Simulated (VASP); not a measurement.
# ZnSe in VASP: notebook

The runs below take ZnSe through single point, with PBE+D3(BJ).

All numbers are computed with VASP 6.6.1; they aren't measurements. Logs are shortened: lines on timing, memory, paths and dates and some standing lists are left out, and cuts for length are marked.

## Step 1: The cell of the first run

The cell holds a slab with vacuum, 4 atoms: a = 4.065 Å, b = 4.065 Å, c = 18.012 Å, α = 90.00°, β = 90.00°, γ = 120.00°.

## Step 2: Single point, PBE+D3(BJ)

The input, INCAR:

```
SYSTEM = ZnSe
PREC = Accurate
ENCUT = 400
EDIFF = 1E-6
ISMEAR = 0
SIGMA = 0.05
LREAL = .False.
LASPH = .True.
NELM = 120
ALGO = Normal
ISIF = 2
LWAVE = .False.
LCHARG = .True.
LDIPOL = .True.
IDIPOL = 3
DIPOL = 0.5 0.5 0.357
GGA = PE
IVDW = 12
LELF = .True.
LVHAR = .True.
LVACPOTAV = .True.
NBANDS = 26
GGA_COMPAT = .False.
NELMDL = -8
```

The input, KPOINTS:

```
Automatic mesh
0
Gamma
  9 9 1
  0 0 0
```

The input, POSCAR:

```
ZnSe
1.0
    4.0653987219      0.0000000000      0.0000000000
   -2.0326993610      3.5207385697      0.0000000000
    0.0000000000      0.0000000000     18.0124953652
Zn Se
2 2
Direct
    0.3333333333      0.6666666667      0.2640526804
    0.6666666667      0.3333333333      0.4642607921
    0.6666666667      0.3333333333      0.2498265737
    1.0000000000      0.0000000000      0.4500346853
```

Potentials or basis: VASP PAW PBE potentials, release 64 (Zn, Se).

On the command line:

```sh
$ cat potpaw_PBE.64/Zn/POTCAR potpaw_PBE.64/Se/POTCAR > POTCAR
$ mpirun -np 1 vasp_std > vasp.out
```

OUTCAR:

```text
SYSTEM = ZnSe
   PREC = Accurate
   ENCUT = 400
   EDIFF = 1E-6
   ISMEAR = 0
   LREAL = .False.
   LASPH = .True.
   NELM = 120
   ISIF = 2
   GGA = PE
   IVDW = 12
   NELMDL = -8
 IVDW          = 12

 ion  position               nearest neighbor table
   1  0.333  0.667  0.264-   3 2.36   3 2.36   3 2.36
   2  0.667  0.333  0.464-   4 2.36   4 2.36   4 2.36
   3  0.667  0.333  0.250-   1 2.36   1 2.36   1 2.36
   4  0.000  0.000  0.450-   2 2.36   2 2.36   2 2.36

  LATTYP: Found a hexagonal cell.
 ALAT       =     4.0653987219
 C/A-ratio  =     4.4306835805

  Lattice vectors:

 A1 = (   4.0653987219,   0.0000000000,   0.0000000000)
 A2 = (  -2.0326993610,   3.5207385697,   0.0000000000)
 A3 = (   0.0000000000,   0.0000000000,  18.0124953652)

Analysis of symmetry for initial positions (statically):
=====================================================================
 Subroutine PRICEL returns:
 Original cell was already a primitive cell.

 Routine SETGRP: Setting up the symmetry group for a
 hexagonal supercell.

 Subroutine GETGRP returns: Found  6 space group operations
 (whereof  6 operations were pure point group operations)
 out of a pool of 24 trial point group operations.

The static configuration has the point symmetry C_3v.

Analysis of symmetry for dynamics (positions and initial velocities):
=====================================================================
 Subroutine PRICEL returns:
 Original cell was already a primitive cell.

 Routine SETGRP: Setting up the symmetry group for a
 hexagonal supercell.

 Subroutine GETGRP returns: Found  6 space group operations
 (whereof  6 operations were pure point group operations)
 out of a pool of 24 trial point group operations.

The dynamic configuration has the point symmetry C_3v.

 Subroutine INISYM returns: Found  6 space group operations
 (whereof  6 operations are pure point group operations),
 and found     1 'primitive' translations

----------------------------------------------------------------------------------------

                                     Primitive cell

  volume of cell :     257.8166

  direct lattice vectors                    reciprocal lattice vectors
     4.065398722  0.000000000  0.000000000     0.245978333  0.142015657  0.000000000
    -2.032699361  3.520738570  0.000000000     0.000000000  0.284031313  0.000000000
     0.000000000  0.000000000 18.012495365     0.000000000  0.000000000  0.055517016

  length of vectors
     4.065398722  4.065398722 18.012495365     0.284031313  0.284031313  0.055517016

  position of ions in fractional coordinates (direct lattice)
     0.333333333  0.666666667  0.264052680
     0.666666667  0.333333333  0.464260792
     0.666666667  0.333333333  0.249826574
     0.000000000  0.000000000  0.450034685

  ion indices of the primitive-cell ions
   primitive index   ion index
                 1           1
                 2           2
                 3           3
                 4           4

----------------------------------------------------------------------------------------

 KPOINTS: Automatic mesh

Automatic generation of k-mesh.
 Grid dimensions read from file:
 generate k-points for:    9    9    1

 Generating k-lattice:

  Cartesian coordinates                     Fractional coordinates (reciprocal lattice)
     0.027330926  0.015779517  0.000000000     0.111111111 -0.000000000  0.000000000
     0.000000000  0.031559035  0.000000000     0.000000000  0.111111111  0.000000000
     0.000000000  0.000000000  0.055517016     0.000000000  0.000000000  1.000000000

  Length of vectors
     0.031559035  0.031559035  0.055517016

  Shift w.r.t. Gamma in fractional coordinates (k-lattice)
     0.000000000  0.000000000  0.000000000

 Subroutine IBZKPT returns following result:
 ===========================================

 Found     12 irreducible k-points:

 Following reciprocal coordinates:
            Coordinates               Weight
  0.000000  0.000000  0.000000      1.000000
  0.111111  0.000000  0.000000      6.000000
  0.222222  0.000000  0.000000      6.000000
  0.333333  0.000000  0.000000      6.000000
  0.444444  0.000000  0.000000      6.000000
  0.111111  0.111111  0.000000      6.000000
  0.222222  0.111111  0.000000     12.000000
  0.333333  0.111111  0.000000     12.000000
  0.444444  0.111111  0.000000      6.000000
  0.222222  0.222222  0.000000      6.000000
  0.333333  0.222222  0.000000     12.000000
  0.333333  0.333333  0.000000      2.000000
   k-points           NKPTS =     12   k-points in BZ     NKDIM =     12   number of bands    NBANDS=     26
   number of dos      NEDOS =    301   number of ions     NIONS =      4
   total plane-waves  NPLWV =  94080
   dimension x,y,z NGX =    28 NGY =   28 NGZ =  120
   dimension x,y,z NGXF=    56 NGYF=   56 NGZF=  240
   ions per type =               2   2
   NGX,Y,Z   is equivalent  to a cutoff of  11.45, 11.45, 11.08 a.u.
   NGXF,Y,Z  is equivalent  to a cutoff of  22.90, 22.90, 22.15 a.u.
 SYSTEM =  ZnSe
   PREC   = accura    normal or accurate (medium, high low for compatibility)
   ISTART =      0    job   : 0-new  1-cont  2-samecut
   ICHARG =      2    charge: 1-file 2-atom 10-const
   ISPIN  =      1    spin polarized calculation?
   LNONCOLLINEAR =      F non collinear calculations
   LSORBIT =      F    spin-orbit coupling
   LASPH  =      T    aspherical Exc in radial PAW
   ENCUT  =  400.0 eV  29.40 Ry    5.42 a.u.   6.63  6.63 29.37*2*pi/ulx,y,z
   NELM   =    120;   NELMIN=  2; NELMDL= -8     # of ELM steps
   EDIFF  = 0.1E-05   stopping-criterion for ELM
   LREAL  =      F    real-space projection
   EDIFFG = 0.1E-04   stopping-criterion for IOM
   NSW    =      0    number of steps for IOM
   IBRION =     -1    ionic relax: 0-MD 1-quasi-New 2-CG
   NFREE  =      0    steps in history (QN), initial steepest desc. (CG)
   ISIF   =      2    stress and relaxation
   ISYM   =      2    0-nonsym 1-usesym 2-fastsym
   POTIM  = 0.5000    time-step for ionic-motion
   TEBEG  =    0.0;   TEEND  =   0.0 temperature during run
   PSTRESS=    0.0 pullay stress
   NELECT =      36.0000    total number of electrons
   NUPDOWN=      -1.0000    fix difference up-down
   EMIN   =  10.00;   EMAX   =-10.00  energy-range for DOS
   EFERMI =   0.00;   METHOD = LEGACY
   ISMEAR =     0;   SIGMA  =   0.05  broadening in eV -4-tet -1-fermi 0-gaus
   EFERMI_NEDOS =   21; number of points for ismear=-14 and -15
   IALGO  =     38    algorithm
   IMIX   =      4    mixing-type and parameters
     AMIX     =   0.40;   BMIX     =  1.00
     AMIX_MAG =   1.60;   BMIX_MAG =  1.00
  volume/ion in A,a.u.               =      64.45       434.96
  Fermi-wavevector in a.u.,A,eV,Ry     =   0.849321  1.604985  9.814519  0.721347
  Thomas-Fermi vector in A             =   1.965124
   LORBIT       =      0    0 simple, 1 ext, 2 COOP (PROOUT), +10 PAW based schemes
   GGA     = PE    functional components
   LHFCALC =     F    Hartree Fock is set to
   AEXX    =    0.0000 exact exchange contribution
   IVDW    =    12    specifies the selected vdW correction
   LEPSILON=     F    determine dielectric tensor
   LRPA    =     F    only Hartree local field effects (RPA)
 non-spin polarized calculation
 Gauss-broadening in eV      SIGMA  =   0.05
  energy-cutoff  :      400.00
  volume of cell :      257.82
 maximum number of plane-waves:      4763
 NGX is ok and might be reduce to    28
   NGX = 13   NGY = 13   NGZ = 59

 number of electron      35.9999998 magnetization

 dipolmoment           0.000000      0.000000     -0.068254 electrons x Angstroem

 Free energy of the ion-electron system (eV)
  ---------------------------------------------------
  ext. energy  EPLUGINS =         0.00000000
  ---------------------------------------------------
  free energy    TOTEN  =       -11.08622070 eV

  energy without entropy =      -11.08622070  energy(sigma->0) =      -11.08622070

 E-fermi :  -3.0039     XC(G=0):  -4.0411

 val. band max:       -3.2773690724   @ k =   0.0000   0.0000   0.0000
 cond. band min:      -1.7080866439   @ k =   0.0000   0.0000   0.0000
 fundamental gap:      1.5692824284
 Fermi energy:        -3.0038909416

 k-point     1 :       0.0000    0.0000    0.0000
  band No.  band energies     occupation
      1     -15.8783      2.00000
      2     -15.4908      2.00000
      3      -9.9388      2.00000
      4      -9.9388      2.00000
      5      -9.6050      2.00000
      6      -9.6050      2.00000
[... 18 lines left out ...]
     25       3.0325      0.00000
     26       3.4306      0.00000

 k-point     2 :       0.1111    0.0000    0.0000
  band No.  band energies     occupation
      1     -15.8149      2.00000
      2     -15.4306      2.00000
      3      -9.9369      2.00000
      4      -9.9123      2.00000
      5      -9.6034      2.00000
      6      -9.5787      2.00000
[... 18 lines left out ...]
     25       3.3434      0.00000
     26       3.3618      0.00000

 k-point     3 :       0.2222    0.0000    0.0000
  band No.  band energies     occupation
      1     -15.6461      2.00000
      2     -15.2709      2.00000
      3      -9.9170      2.00000
      4      -9.8425      2.00000
      5      -9.5855      2.00000
      6      -9.5381      2.00000
[... 18 lines left out ...]
     25       3.5409      0.00000
     26       3.8249      0.00000

 k-point     4 :       0.3333    0.0000    0.0000
  band No.  band energies     occupation
      1     -15.4369      2.00000
      2     -15.0748      2.00000
      3      -9.8529      2.00000
      4      -9.7575      2.00000
      5      -9.5727      2.00000
      6      -9.5178      2.00000
[... 18 lines left out ...]
     25       4.2242      0.00000
     26       4.6976      0.00000
[... 148 lines left out ...]
      1     -15.3414      2.00000
      2     -14.9851      2.00000
      3      -9.8351      2.00000
      4      -9.6933      2.00000
      5      -9.5787      2.00000
      6      -9.5069      2.00000
[... 18 lines left out ...]
     25       3.8348      0.00000
     26       4.2118      0.00000

 k-point    11 :       0.3333    0.2222    0.0000
  band No.  band energies     occupation
      1     -15.2263      2.00000
      2     -14.8779      2.00000
      3      -9.7706      2.00000
      4      -9.6510      2.00000
      5      -9.5842      2.00000
      6      -9.5155      2.00000
[... 18 lines left out ...]
     25       4.5588      0.00000
     26       4.8317      0.00000

 k-point    12 :       0.3333    0.3333    0.0000
  band No.  band energies     occupation
      1     -15.1865      2.00000
      2     -14.8406      2.00000
      3      -9.7453      2.00000
      4      -9.6457      2.00000
      5      -9.5841      2.00000
      6      -9.5256      2.00000
[... 18 lines left out ...]
     25       4.9639      0.00000
     26       5.4800      0.00000

------------------------ aborting loop because EDIFF is reached ----------------------------------------

 Edisp (eV)   -0.80997

 E8    (eV) :    -0.3529

  FORCE on cell =-STRESS in cart. coord.  units (eV):
  Direction    XX          YY          ZZ          XY          YZ          ZX
  --------------------------------------------------------------------------------------
  -------------------------------------------------------------------------------------
  Total       0.07492     0.07492    -0.43441    -0.00000     0.00000    -0.00000
  in kB       0.46561     0.46561    -2.69957    -0.00000     0.00000    -0.00000
  external pressure =       -0.59 kB  Pullay stress =        0.00 kB

 VOLUME and BASIS-vectors are now :
 -----------------------------------------------------------------------------
  energy-cutoff  :      400.00
  volume of cell :      257.82
      direct lattice vectors                 reciprocal lattice vectors
     4.065398722  0.000000000  0.000000000     0.245978333  0.142015657  0.000000000
    -2.032699361  3.520738570  0.000000000     0.000000000  0.284031313  0.000000000
     0.000000000  0.000000000 18.012495365     0.000000000  0.000000000  0.055517016

 POSITION                                       TOTAL-FORCE (eV/Angst)
 -----------------------------------------------------------------------------------
     -0.00000      2.34716      4.75625        -0.000000      0.000000      0.072237
      2.03270      1.17358      8.36250         0.000000     -0.000000     -0.103025
      2.03270      1.17358      4.50000        -0.000000     -0.000000      0.006571
      0.00000      0.00000      8.10625         0.000000     -0.000000      0.024217
 -----------------------------------------------------------------------------------
    total drift:                                0.000001     -0.000002      0.001922

  FREE ENERGIE OF THE ION-ELECTRON SYSTEM (eV)
  ---------------------------------------------------
  free  energy   TOTEN  =       -11.8961946181 eV

  energy  without entropy=      -11.8961946181  energy(sigma->0) =      -11.89619462

 vacuum level on the upper side and lower side of the slab         2.035         2.897
```

Run time: 73 s. Hardware: 1 thread of Intel Xeon 6975P-C (Granite Rapids), shared host; peak memory 0.32 GiB.

Results:

```yaml
Free_energy: -11.8962 eV
Largest_force: 0.103 eV/Å
Band_gap_on_the_k_mesh: 1.57 eV, direct
Dispersion_energy_per_atom: -0.202 eV
```

Forces in eV/Å, atoms in the order of the input:
```
Zn   0.000  0.000  0.072
Zn   0.000  0.000 -0.103
Se   0.000  0.000  0.007
Se   0.000  0.000  0.024
```

## Step 3: Single point, PBE+D3(BJ)

The input, INCAR:

```
SYSTEM = ZnSe
PREC = Accurate ; ENCUT = 400
EDIFF = 1E-6 ; ISMEAR = 0
SIGMA = 0.05 ; LREAL = .FALSE.
LASPH = .TRUE. ; NELM = 120
ALGO = Normal ; ISIF = 2
LWAVE = .FALSE. ; LCHARG = .TRUE.
LDIPOL = .TRUE. ; IDIPOL = 3
DIPOL = 0.5 0.5 0.371 ; GGA = PE
IVDW = 12 ; LELF = .TRUE.
LVHAR = .TRUE. ; LVACPOTAV = .TRUE.
NBANDS = 26 ; GGA_COMPAT = .FALSE.
NELMDL = -8
```

The input, KPOINTS:

```
regular mesh
0
G
  9 9 1
  0 0 0
```

The input, POSCAR:

```
ZnSe
1.0
    4.0653987219      0.0000000000      0.0000000000
   -2.0326993610      3.5207385697      0.0000000000
    0.0000000000      0.0000000000     18.0124953652
Zn Se
2 2
Direct
    0.3333333333      0.6666666667      0.2640526804
    0.6666666667      0.3333333333      0.4931296406
    0.6666666667      0.3333333333      0.2498265737
    1.0000000000      0.0000000000      0.4789035338
```

Potentials or basis: VASP PAW PBE potentials, release 64 (Zn, Se).

On the command line:

```sh
$ cat potpaw_PBE.64/Zn/POTCAR potpaw_PBE.64/Se/POTCAR > POTCAR
$ mpirun -np 1 vasp_std > vasp.out
```

Wall time 71 s (1 thread of Intel Xeon 6975P-C (Granite Rapids), shared host); peak memory 0.32 GiB.

It converged, with:

```
Free energy                : -11.8345 eV
Largest force              : 0.083 eV/Å
Band gap on the k mesh     : 1.44 eV, direct
Dispersion energy per atom : -0.183 eV
```

Forces on the atoms (eV/Å):
```
Zn   0.000  0.000  0.083
Zn   0.000  0.000 -0.073
Se   0.000  0.000  0.051
Se   0.000  0.000 -0.060
```

Levels at points of the mesh, in eV from the valence-band top:
```csv
k point,band 14,band 15,band 16,band 17,band 18,band 19,band 20,band 21,band 22,band 23
"(0.00, 0.00, 0.00)",-1.29,-0.45,-0.45,0.00,0.00,1.44,1.98,4.56,5.64,6.14
```

## Step 4: Single point, PBE+D3(BJ)

The input, INCAR:

```
ALGO = Normal ; DIPOL = 0.5 0.5 0.390
EDIFF = 1E-6 ; ENCUT = 400
GGA = PE ; GGA_COMPAT = False
IDIPOL = 3 ; ISIF = 2
ISMEAR = 0 ; IVDW = 12
LASPH = True ; LCHARG = True
LDIPOL = True ; LELF = True
LREAL = False ; LVACPOTAV = True
LVHAR = True ; LWAVE = False
NBANDS = 26 ; NELM = 120
NELMDL = -8 ; PREC = Accurate
SIGMA = 0.05
```

The input, KPOINTS:

```
k-points
0
Gamma
  9 9 1
```

The input, POSCAR:

```
ZnSe
1.0
    4.0653987219      0.0000000000      0.0000000000
   -2.0326993610      3.5207385697      0.0000000000
    0.0000000000      0.0000000000     18.0124953652
Zn Se
2 2
Direct
    0.3333333333      0.6666666667      0.2640526804
    0.6666666667      0.3333333333      0.5308812117
    0.6666666667      0.3333333333      0.2498265737
    1.0000000000      0.0000000000      0.5166551049
```

On the command line:

```sh
$ cat potpaw_PBE.64/Zn/POTCAR potpaw_PBE.64/Se/POTCAR > POTCAR
$ mpirun -np 1 vasp_std > vasp.out
```

Run time: 65 s. Hardware: 1 thread of Intel Xeon 6975P-C (Granite Rapids), shared host; peak memory 0.32 GiB.

Results (log left out):

```yaml
Free_energy: -11.7547 eV
Largest_force: 0.059 eV/Å
Band_gap_on_the_k_mesh: 1.37 eV, direct
Dispersion_energy_per_atom: -0.164 eV
```

Forces on the atoms (eV/Å):
```
Zn   0.000  0.000  0.058
Zn   0.000  0.000 -0.036
Se   0.000  0.000  0.037
Se   0.000  0.000 -0.059
```

Levels at points of the mesh, in eV from the valence-band top:
```
           k point  band 14  band 15  band 16  band 17  band 18  band 19  band 20  band 21  band 22  band 23
(0.00, 0.00, 0.00)    -1.45    -0.51    -0.51     0.00     0.00     1.37     1.92     4.49     5.55     5.77
```

## Step 5: Single point, PBE+D3(BJ)

The input, INCAR:

```
SYSTEM = ZnSe
ALGO = Normal
DIPOL = 0.5 0.5 0.365
EDIFF = 1E-6
ENCUT = 400
GGA = PE
GGA_COMPAT = .FALSE.
IDIPOL = 3
ISIF = 2
ISMEAR = 0
IVDW = 12
LASPH = .TRUE.
LCHARG = .TRUE.
LDIPOL = .TRUE.
LELF = .TRUE.
LREAL = .FALSE.
LVACPOTAV = .TRUE.
LVHAR = .TRUE.
LWAVE = .FALSE.
NBANDS = 26
NELM = 120
NELMDL = -8
PREC = Accurate
SIGMA = 0.05
```

The input, KPOINTS:

```
k-points
0
G
  9 9 1
  0 0 0
```

The input, POSCAR:

```
ZnSe
1.0
    4.0653987219      0.0000000000      0.0000000000
   -2.0326993610      3.5207385697      0.0000000000
    0.0000000000      0.0000000000     18.0124953652
Zn Se
2 2
Direct
    0.3333333333      0.6666666667      0.2640526804
    0.0000000000      1.0000000000      0.4792503865
    0.6666666667      0.3333333333      0.2498265737
    0.3333333333      0.6666666667      0.4650242797
```

On the command line:

```sh
$ cat potpaw_PBE.64/Zn/POTCAR potpaw_PBE.64/Se/POTCAR > POTCAR
$ mpirun -np 1 vasp_std > vasp.out
```

Wall time 63 s (1 thread of Intel Xeon 6975P-C (Granite Rapids), shared host); peak memory 0.32 GiB.

Results (log left out):

```yaml
Free_energy: -11.8960 eV
Largest_force: 0.181 eV/Å
Band_gap_on_the_k_mesh: 1.07 eV, direct
Dispersion_energy_per_atom: -0.191 eV
```

Forces in eV/Å, atoms in the order of the input:
```
Zn   0.000  0.000  0.181
Zn   0.000  0.000 -0.072
Se   0.000  0.000 -0.005
Se   0.000  0.000 -0.103
```

Levels at points of the mesh, in eV from the valence-band top:
| k point | band 15 | band 16 | band 17 | band 18 | band 19 | band 20 | band 21 | band 22 |
| --- | --- | --- | --- | --- | --- | --- | --- | --- |
| (0.00, 0.00, 0.00) | -0.89 | -0.89 | 0.00 | 0.00 | 1.07 | 1.97 | 4.11 | 5.53 |

(Continued in part 2 of 2.)
